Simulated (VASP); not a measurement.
# WSe2 (P6_3/mmc) in VASP: further runs

Aim: see how the results for WSe2 move with the level of theory and the settings. Levels: LDA, PBEsol. Tasks: single point.

Program: VASP 6.6.1. These are calculated values, not measurements. Logs are shortened: lines on timing, memory, paths and dates and some standing lists are left out, and cuts for length are marked.

**Measured values to compare with.**

“Time-resolved XUV ARPES with tunable 24–33 eV laser pulses at 30 meV resolution”, 2019, pmc:6684652 reports, for a bulk crystal of WSe2: band gap 1.3 eV (indirect).

How close the calculation comes is told below.

## 1. The cell of the first run

The structure is hexagonal, space group P6_3/mmc (No. 194). Conventional cell: a = 3.250 Å, b = 3.250 Å, c = 12.822 Å, α = 90.00°, β = 90.00°, γ = 120.00°. W (site symmetry -6m2) has 6 Se at 2.51 Å and 6 W at 3.25 Å within 3.3 Å. Se (site symmetry 3m) has 3 W at 2.51 Å and 7 Se at 3.25 to 3.33 Å within 3.4 Å.

## 2. Single point, LDA, collinear spin

INCAR

```
ALGO = Normal
EDIFF = 1E-6
ENCUT = 500
GGA = CA
GGA_COMPAT = F
ISIF = 2
ISMEAR = 0
ISPIN = 2
LASPH = T
LCHARG = T
LELF = T
LMAXMIX = 4
LORBIT = 11
LREAL = F
LVHAR = T
LWAVE = F
MAGMOM = 2 2 0 0 0 0
NBANDS = 39
NELM = 200
PREC = Accurate
SIGMA = 0.02
```

KPOINTS

```
k-points
0
Gamma
  8 8 2
```

POSCAR

```
WSe2
1.0
    3.2497407719      0.0000000000      0.0000000000
   -1.6248703860      2.8143580642      0.0000000000
    0.0000000000      0.0000000000     12.8221368476
W Se
2 4
Direct
    0.3333333333      0.6666666667      0.2500000000
    0.6666666667      0.3333333333      0.7500000000
    0.3333333333      0.6666666667      0.6200042376
    0.6666666667      0.3333333333      0.1200042376
    0.3333333333      0.6666666667      0.8799957624
    0.6666666667      0.3333333333      0.3799957624
```

Potentials or basis: VASP PAW LDA potentials, release 64 (W_sv, Se).

On the command line:

```console
cat potpaw_LDA.64/W_sv/POTCAR potpaw_LDA.64/Se/POTCAR > POTCAR
mpirun -np 1 vasp_std > vasp.out
```

OUTCAR:

```text
EDIFF = 1E-6
   ENCUT = 500
   GGA = CA
   ISIF = 2
   ISMEAR = 0
   ISPIN = 2
   LASPH = T
   LORBIT = 11
   LREAL = F
   NELM = 200
   PREC = Accurate

 ion  position               nearest neighbor table
   1  0.333  0.667  0.250-   4 2.51   6 2.51   4 2.51   6 2.51   4 2.51   6 2.51
   2  0.667  0.333  0.750-   3 2.51   5 2.51   3 2.51   5 2.51   3 2.51   5 2.51
   3  0.333  0.667  0.620-   2 2.51   2 2.51   2 2.51
   4  0.667  0.333  0.120-   1 2.51   1 2.51   1 2.51
   5  0.333  0.667  0.880-   2 2.51   2 2.51   2 2.51
   6  0.667  0.333  0.380-   1 2.51   1 2.51   1 2.51

  LATTYP: Found a hexagonal cell.
 ALAT       =     3.2497407719
 C/A-ratio  =     3.9455875861

  Lattice vectors:

 A1 = (   3.2497407719,   0.0000000000,   0.0000000000)
 A2 = (  -1.6248703860,   2.8143580642,   0.0000000000)
 A3 = (   0.0000000000,   0.0000000000,  12.8221368476)

Analysis of symmetry for initial positions (statically):
=====================================================================
 Subroutine PRICEL returns:
 Original cell was already a primitive cell.

 Routine SETGRP: Setting up the symmetry group for a
 hexagonal supercell.

 Subroutine GETGRP returns: Found 24 space group operations
 (whereof 12 operations were pure point group operations)
 out of a pool of 24 trial point group operations.

The static configuration has the point symmetry D_3d.
 The point group associated with its full space group is D_6h.

Analysis of symmetry for dynamics (positions and initial velocities):
=====================================================================
 Subroutine PRICEL returns:
 Original cell was already a primitive cell.

 Routine SETGRP: Setting up the symmetry group for a
 hexagonal supercell.

 Subroutine GETGRP returns: Found 24 space group operations
 (whereof 12 operations were pure point group operations)
 out of a pool of 24 trial point group operations.

The dynamic configuration has the point symmetry D_3d.
 The point group associated with its full space group is D_6h.

Analysis of structural, dynamic, and magnetic symmetry:
=====================================================================
 Subroutine PRICEL returns:
 Original cell was already a primitive cell.

 Routine SETGRP: Setting up the symmetry group for a
 hexagonal supercell.

 Subroutine GETGRP returns: Found 24 space group operations
 (whereof 12 operations were pure point group operations)
 out of a pool of 24 trial point group operations.

The overall configuration has the point symmetry D_3d.
 The point group associated with its full space group is D_6h.

 Subroutine INISYM returns: Found 24 space group operations
 (whereof 12 operations are pure point group operations),
 and found     1 'primitive' translations

----------------------------------------------------------------------------------------

                                     Primitive cell

  volume of cell :     117.2704

  direct lattice vectors                    reciprocal lattice vectors
     3.249740772  0.000000000  0.000000000     0.307716852  0.177660407  0.000000000
    -1.624870386  2.814358064  0.000000000     0.000000000  0.355320815  0.000000000
     0.000000000  0.000000000 12.822136848     0.000000000  0.000000000  0.077990121

  length of vectors
     3.249740772  3.249740772 12.822136848     0.355320815  0.355320815  0.077990121

  position of ions in fractional coordinates (direct lattice)
     0.333333333  0.666666667  0.250000000
     0.666666667  0.333333333  0.750000000
     0.333333333  0.666666667  0.620004238
     0.666666667  0.333333333  0.120004238
     0.333333333  0.666666667  0.879995762
     0.666666667  0.333333333  0.379995762

  ion indices of the primitive-cell ions
   primitive index   ion index
                 1           1
                 2           2
                 3           3
                 4           4
                 5           5
                 6           6

----------------------------------------------------------------------------------------

 KPOINTS: k-points

Automatic generation of k-mesh.
 Grid dimensions read from file:
 generate k-points for:    8    8    2

 Generating k-lattice:

  Cartesian coordinates                     Fractional coordinates (reciprocal lattice)
     0.038464606  0.022207551  0.000000000     0.125000000  0.000000000  0.000000000
     0.000000000  0.044415102  0.000000000     0.000000000  0.125000000  0.000000000
     0.000000000  0.000000000  0.038995060     0.000000000  0.000000000  0.500000000

  Length of vectors
     0.044415102  0.044415102  0.038995060

  Shift w.r.t. Gamma in fractional coordinates (k-lattice)
     0.000000000  0.000000000  0.000000000

 Subroutine IBZKPT returns following result:
 ===========================================

 Found     20 irreducible k-points:

 Following reciprocal coordinates:
            Coordinates               Weight
  0.000000  0.000000  0.000000      1.000000
[... 76 lines left out ...]

 val. band max:        6.6678998062   @ k =   0.0000   0.0000   0.0000
 cond. band min:       7.6598028364   @ k =   0.2500   0.1250   0.0000
 fundamental gap:      0.9919030302
 Fermi energy:         6.9573519173

 spin component 1

 k-point     1 :       0.0000    0.0000    0.0000
  band No.  band energies     occupation
      1     -67.1690      1.00000
      2     -67.1690      1.00000
      3     -31.7166      1.00000
      4     -31.7166      1.00000
      5     -31.5426      1.00000
      6     -31.5426      1.00000
[... 30 lines left out ...]
     37      14.4500      0.00000
     38      15.0046      0.00000

 k-point     2 :       0.1250    0.0000    0.0000
  band No.  band energies     occupation
      1     -67.1672      1.00000
      2     -67.1671      1.00000
      3     -31.7087      1.00000
      4     -31.7087      1.00000
      5     -31.5834      1.00000
      6     -31.5834      1.00000
[... 30 lines left out ...]
     37      15.0397      0.00000
     38      15.4820      0.00000
[... 695 lines left out ...]
     37      14.2625      0.00000
     38      14.2625      0.00000

 k-point    20 :       0.3750    0.2500    0.5000
  band No.  band energies     occupation
      1     -67.1548      1.00000
      2     -67.1548      1.00000
      3     -31.7686      1.00000
      4     -31.7686      1.00000
      5     -31.6904      1.00000
      6     -31.6904      1.00000
[... 30 lines left out ...]
     37      13.6159      0.00000
     38      13.6159      0.00000
 Fermi energy:         6.9573519173

 spin component 2

 k-point     1 :       0.0000    0.0000    0.0000
  band No.  band energies     occupation
      1     -67.1688      1.00000
      2     -67.1688      1.00000
      3     -31.7164      1.00000
      4     -31.7164      1.00000
      5     -31.5424      1.00000
      6     -31.5424      1.00000
[... 30 lines left out ...]
     37      14.4501      0.00000
     38      15.0047      0.00000

 k-point     2 :       0.1250    0.0000    0.0000
  band No.  band energies     occupation
      1     -67.1669      1.00000
      2     -67.1669      1.00000
      3     -31.7085      1.00000
      4     -31.7085      1.00000
      5     -31.5833      1.00000
      6     -31.5833      1.00000
[... 30 lines left out ...]
     37      15.0398      0.00000
     38      15.4821      0.00000
[... 695 lines left out ...]
     37      14.2626      0.00000
     38      14.2626      0.00000

 k-point    20 :       0.3750    0.2500    0.5000
  band No.  band energies     occupation
      1     -67.1545      1.00000
      2     -67.1545      1.00000
      3     -31.7684      1.00000
      4     -31.7684      1.00000
      5     -31.6902      1.00000
      6     -31.6902      1.00000
[... 30 lines left out ...]
     37      13.6159      0.00000
     38      13.6159      0.00000
 [bands above 38 left out]

------------------------ aborting loop because EDIFF is reached ----------------------------------------

  FORCE on cell =-STRESS in cart. coord.  units (eV):
  Direction    XX          YY          ZZ          XY          YZ          ZX
  --------------------------------------------------------------------------------------
  -------------------------------------------------------------------------------------
  Total        0.5350306      0.5350306      0.6784425     -0.0000000      0.0000000      0.0000000
  in kB        7.3097203      7.3097203      9.2690483     -0.0000000      0.0000000      0.0000000
  external PRESSURE =       7.9628296 kB  Pullay stress =       0.0000000 kB

 VOLUME and BASIS-vectors are now :
 -----------------------------------------------------------------------------
  energy-cutoff  :      500.00
  volume of cell :      117.27
      direct lattice vectors                 reciprocal lattice vectors
     3.249740772  0.000000000  0.000000000     0.307716852  0.177660407  0.000000000
    -1.624870386  2.814358064  0.000000000     0.000000000  0.355320815  0.000000000
     0.000000000  0.000000000 12.822136848     0.000000000  0.000000000  0.077990121

 POSITION                                       TOTAL-FORCE (eV/Angst)
 -----------------------------------------------------------------------------------
     -0.00000      1.87624      3.20553        -0.000000     -0.000000     -0.000000
      1.62487      0.93812      9.61660         0.000000      0.000000     -0.000000
     -0.00000      1.87624      7.94978         0.000000     -0.000000     -0.102547
      1.62487      0.93812      1.53871        -0.000000      0.000000     -0.102547
     -0.00000      1.87624     11.28343         0.000000     -0.000000      0.102547
      1.62487      0.93812      4.87236        -0.000000      0.000000      0.102547
 -----------------------------------------------------------------------------------
    total drift:                                0.000000     -0.000000      0.000000

  FREE ENERGIE OF THE ION-ELECTRON SYSTEM (eV)
  ---------------------------------------------------
  free  energy   TOTEN  =       -48.4903284918 eV

  energy  without entropy=      -48.4903284918  energy(sigma->0) =      -48.49032849

 total charge

# of ion       s       p       d       tot
------------------------------------------
    1        2.318   6.293   3.457  12.068
    2        2.318   6.293   3.457  12.068
    3        1.480   2.365   0.076   3.920
    4        1.480   2.365   0.076   3.920
    5        1.480   2.365   0.076   3.920
    6        1.480   2.365   0.076   3.920
--------------------------------------------------
tot         10.554  22.044   7.219  39.817

 magnetization (x)

# of ion       s       p       d       tot
------------------------------------------
    1        0.000   0.000   0.000   0.000
    2        0.000   0.000   0.000   0.000
    3       -0.000  -0.000   0.000  -0.000
    4       -0.000  -0.000   0.000  -0.000
    5       -0.000  -0.000   0.000  -0.000
    6       -0.000  -0.000   0.000  -0.000
--------------------------------------------------
tot         -0.000  -0.000   0.000  -0.000
```

Wall time 3.9 min (1 thread of Oxide Virtual Turin-like, shared host); peak memory 0.24 GiB.

What came out:

| Item | Value |
| --- | --- |
| Free energy | -48.4903 eV |
| Pressure | 0.8 GPa |
| Largest force | 0.103 eV/Å |
| Band gap on the k mesh | 0.99 eV (least direct gap 1.97 eV) |
| Net moment | 0.00 μB per cell |
| Valence electrons inside the program's atomic spheres | W 12.07; Se 3.92 |

Forces in eV/Å, atoms in the order of the input:
```
W    0.000  0.000  0.000
W    0.000  0.000  0.000
Se   0.000  0.000 -0.103
Se   0.000  0.000 -0.103
Se   0.000  0.000  0.103
Se   0.000  0.000  0.103
```

Caveat: spin-orbit coupling is left out, which moves the levels of the heavy elements.

## 3. Single point, LDA, collinear spin

INCAR

```
PREC = Accurate ; ENCUT = 500
EDIFF = 1E-6 ; ISMEAR = 0
SIGMA = 0.02 ; LREAL = False
LASPH = True ; NELM = 200
ALGO = Normal ; ISIF = 2
LWAVE = False ; LCHARG = False
ISPIN = 2 ; MAGMOM = 2 2 0 0 0 0
LORBIT = 11 ; LMAXMIX = 4
NBANDS = 39 ; GGA_COMPAT = False
```

KPOINTS

```
Automatic mesh
0
Gamma
  8 8 2
```

Edit POSCAR of step 2 so:

```diff
@@ -2,5 +2,5 @@
 1.0
-    3.2497407719      0.0000000000      0.0000000000
-   -1.6248703860      2.8143580642      0.0000000000
-    0.0000000000      0.0000000000     12.8221368476
+    3.2497407720      0.0000000000      0.0000000000
+   -1.6248703860      2.8143580640      0.0000000000
+    0.0000000000      0.0000000000     12.8221368480
 W Se
```

Potentials or basis: VASP PAW LDA potentials, release 64 (W_sv, Se).

On the command line:

```console
cat potpaw_LDA.64/W_sv/POTCAR potpaw_LDA.64/Se/POTCAR > POTCAR
mpirun -np 1 vasp_std > vasp.out
```

Run time: 3.7 min. Hardware: 1 thread of Oxide Virtual Turin-like, shared host; peak memory 0.25 GiB.

The run converged. Its results:

| Quantity | Value |
| --- | --- |
| Free energy | -48.4903 eV |
| Pressure | 0.8 GPa |
| Largest force | 0.103 eV/Å |
| Band gap on the k mesh | 0.99 eV (least direct gap 1.97 eV) |
| Net moment | 0.00 μB per cell |
| Valence electrons inside the program's atomic spheres | W 12.07; Se 3.92 |

Forces in eV/Å, atoms in the order of the input:
```
W    0.000  0.000  0.000
W    0.000  0.000  0.000
Se   0.000  0.000 -0.103
Se   0.000  0.000 -0.103
Se   0.000  0.000  0.103
Se   0.000  0.000  0.103
```

Stress tensor (GPa, compression positive):
```
0.73 0.00 0.00
0.00 0.73 0.00
0.00 0.00 0.93
```

Levels at points of the mesh, in eV from the valence-band top:
Spin up:
| k point | band 22 | band 23 | band 24 | band 25 | band 26 | band 27 | band 28 | band 29 | band 30 | band 31 |
| --- | --- | --- | --- | --- | --- | --- | --- | --- | --- | --- |
| (0.00, 0.00, 0.00) | -1.50 | -1.50 | -1.28 | -1.01 | 0.00 | 2.72 | 2.72 | 2.78 | 2.78 | 2.83 |
| (0.50, 0.00, 0.00) | -2.46 | -1.48 | -1.33 | -1.32 | -1.03 | 2.20 | 2.24 | 2.30 | 2.75 | 2.95 |
| (0.00, 0.00, 0.50) | -1.53 | -1.53 | -1.53 | -0.23 | -0.23 | 2.73 | 2.73 | 2.73 | 2.73 | 2.97 |
| (0.50, 0.00, 0.50) | -2.62 | -1.38 | -1.38 | -1.17 | -1.17 | 2.22 | 2.22 | 2.56 | 2.56 | 3.38 |
Spin down:
```csv
k point,band 24,band 25,band 26,band 27,band 28,band 29
"(0.00, 0.00, 0.00)",-1.28,-1.01,0.00,2.72,2.72,2.78
"(0.50, 0.00, 0.00)",-1.32,-1.32,-1.03,2.20,2.24,2.30
"(0.00, 0.00, 0.50)",-1.53,-0.23,-0.23,2.73,2.73,2.73
"(0.50, 0.00, 0.50)",-1.38,-1.17,-1.17,2.22,2.22,2.56
```

Caveat: spin-orbit coupling is left out, which moves the levels of the heavy elements.

## 4. Single point, PBEsol, collinear spin

This run uses another cell than the first one, of 20.26 Å³/atom.

INCAR

```
  PREC = Accurate
  ENCUT = 500
  EDIFF = 1E-6
  ISMEAR = 0
  SIGMA = 0.02
  LREAL = False
  LASPH = True
  NELM = 200
  ALGO = Normal
  ISIF = 2
  LWAVE = False
  LCHARG = True
  ISPIN = 2
  MAGMOM = 2 2 0 0 0 0
  LORBIT = 11
  LMAXMIX = 4
  GGA = PS
  LELF = True
  LVHAR = True
  NBANDS = 39
  GGA_COMPAT = False
```

KPOINTS

```
regular mesh
0
Gamma
  8 8 2
```

POSCAR

```
WSe2
1.0
    3.2900000000      0.0000000000      0.0000000000
   -1.6450000000      2.8492235780      0.0000000000
    0.0000000000      0.0000000000     12.9700000000
W Se
2 4
Direct
    0.3333333333      0.6666666667      0.2500000000
    0.6666666667      0.3333333333      0.7500000000
    0.3333333333      0.6666666667      0.6210000000
    0.6666666667      0.3333333333      0.1210000000
    0.3333333333      0.6666666667      0.8790000000
    0.6666666667      0.3333333333      0.3790000000
```

Potentials or basis: VASP PAW PBE potentials, release 64 (W_sv, Se).

On the command line:

```console
cat potpaw_PBE.64/W_sv/POTCAR potpaw_PBE.64/Se/POTCAR > POTCAR
mpirun -np 1 vasp_std > vasp.out
```

It took 2.9 min on 1 thread of Oxide Virtual Turin-like, shared host; peak memory 0.3 GiB.

The run converged. Its results:

```
Free energy                                           : -46.5418 eV
Pressure                                              : -0.8 GPa
Largest force                                         : 0.071 eV/Å
Band gap on the k mesh                                : 1.05 eV (least direct gap 1.88 eV)
Net moment                                            : 0.00 μB per cell
Valence electrons inside the program's atomic spheres : W 11.99; Se 3.89
```

Forces on the atoms (eV/Å):
```
W    0.000  0.000  0.000
W    0.000  0.000  0.000
Se   0.000  0.000  0.071
Se   0.000  0.000  0.071
Se   0.000  0.000 -0.071
Se   0.000  0.000 -0.071
```

Stress tensor (GPa, compression positive):
```
-1.24  0.00  0.00
 0.00 -1.24  0.00
 0.00  0.00 -0.03
```

Levels at points of the mesh, in eV from the valence-band top:
Spin up:
| k point | band 23 | band 24 | band 25 | band 26 | band 27 | band 28 | band 29 | band 30 |
| --- | --- | --- | --- | --- | --- | --- | --- | --- |
| (0.00, 0.00, 0.00) | -1.50 | -1.13 | -1.05 | 0.00 | 2.64 | 2.64 | 2.69 | 2.69 |
| (0.50, 0.00, 0.00) | -1.45 | -1.35 | -1.29 | -1.10 | 2.11 | 2.15 | 2.28 | 2.64 |
| (0.00, 0.00, 0.50) | -1.53 | -1.53 | -0.22 | -0.22 | 2.64 | 2.64 | 2.64 | 2.64 |
| (0.50, 0.00, 0.50) | -1.35 | -1.35 | -1.23 | -1.23 | 2.13 | 2.13 | 2.49 | 2.49 |
Spin down:
| k point | band 24 | band 25 | band 26 | band 27 | band 28 | band 29 |
| --- | --- | --- | --- | --- | --- | --- |
| (0.00, 0.00, 0.00) | -1.13 | -1.05 | 0.00 | 2.64 | 2.64 | 2.69 |
| (0.50, 0.00, 0.00) | -1.35 | -1.29 | -1.10 | 2.11 | 2.15 | 2.28 |
| (0.00, 0.00, 0.50) | -1.53 | -0.22 | -0.22 | 2.64 | 2.64 | 2.64 |
| (0.50, 0.00, 0.50) | -1.35 | -1.23 | -1.23 | 2.13 | 2.13 | 2.49 |

Caveat: the PAW data sets were made with another functional, which shifts forces and pressure a little; spin-orbit coupling is left out, which moves the levels of the heavy elements; this functional lacks dispersion, which binds layers or chains, so the pressure and a relaxed spacing across them are unreliable.

## 5. How close it comes

Step 2. Against the measured gap of WSe2, 1.3 eV (indirect; “Time-resolved XUV ARPES with tunable 24–33 eV laser pulses at 30 meV resolution”, 2019, pmc:6684652), the calculated 0.99 eV is off by -0.31 eV. Spin-orbit coupling on Se, W is left out. The value is that of LDA on a finite k mesh, which can miss the band edges, without temperature or zero-point motion. Semilocal functionals fall short of measured gaps as a rule.

Step 3. Against the measured gap of WSe2, 1.3 eV (indirect; “Time-resolved XUV ARPES with tunable 24–33 eV laser pulses at 30 meV resolution”, 2019, pmc:6684652), the calculated 0.99 eV is off by -0.31 eV. Spin-orbit coupling on Se, W is left out. The value is that of LDA on a finite k mesh, which can miss the band edges, without temperature or zero-point motion. Semilocal functionals fall short of measured gaps as a rule.

Step 4. Against the measured gap of WSe2, 1.3 eV (indirect; “Time-resolved XUV ARPES with tunable 24–33 eV laser pulses at 30 meV resolution”, 2019, pmc:6684652), the calculated 1.05 eV is off by -0.25 eV. Spin-orbit coupling on Se, W is left out. The value is that of PBEsol on a finite k mesh, which can miss the band edges, without temperature or zero-point motion. Semilocal functionals fall short of measured gaps as a rule.
